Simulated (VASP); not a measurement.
Input of a VASP 6.6.1 run:

The input INCAR:

```
SYSTEM = Y
ALGO     = Normal         ! electronic algorithm
EDIFF    = 1E-6           ! SCF threshold, eV
ENCUT    = 500            ! plane-wave cutoff, eV
GGA      = PE             ! functional
GGA_COMPAT= .FALSE.      
ISIF     = 2              ! what is computed and relaxed
ISMEAR   = 0              ! smearing method
LASPH    = .TRUE.         ! aspherical terms in the spheres
LCHARG   = .TRUE.         ! write CHGCAR
LELF     = .TRUE.         ! ELF
LREAL    = .FALSE.        ! projectors in reciprocal space
LVHAR    = .TRUE.       
LWAVE    = .FALSE.        ! write WAVECAR
NBANDS   = 30             ! bands
NELM     = 120            ! most SCF steps
PREC     = Accurate       ! precision mode
SIGMA    = 0.1            ! smearing width, eV
```

The input KPOINTS:

```
k-points
0
G
  18 18 6
  0 0 0
```

Contents of POSCAR:

```
Y
1.0
    3.5982311589      0.0000000000      0.0000000000
   -1.7991155795      3.1161595923      0.0000000000
    0.0000000000      0.0000000000     11.8152441237
Y
4
Direct
    0.0000000000      0.0000000000      0.0000000000
    0.3333333333      0.6666666667      0.2500000000
    0.0000000000      0.0000000000      0.5000000000
    0.6666666667      0.3333333333      0.7500000000
```

Potentials or basis: VASP PAW PBE potentials, release 64 (Y_sv).

Launch:

```bash
$ cat potpaw_PBE.64/Y_sv/POTCAR > POTCAR
$ mpirun -np 1 vasp_std > vasp.out
```

(1) Estimate the band gap on the k mesh.

(2) What does it give for the pressure?

Results:

(1) zero (bands 22 and 23 overlap by 1.09 eV).

(2) -0.9 GPa.

Caveat: the cell differs from its parent crystal (strain along c alone, the other axes held: +2.0 %).

The PBE single point behind this (4 atoms in its input) took 16 min (wall time) on one MPI rank of virtual AMD Turin. The host was shared with other jobs.
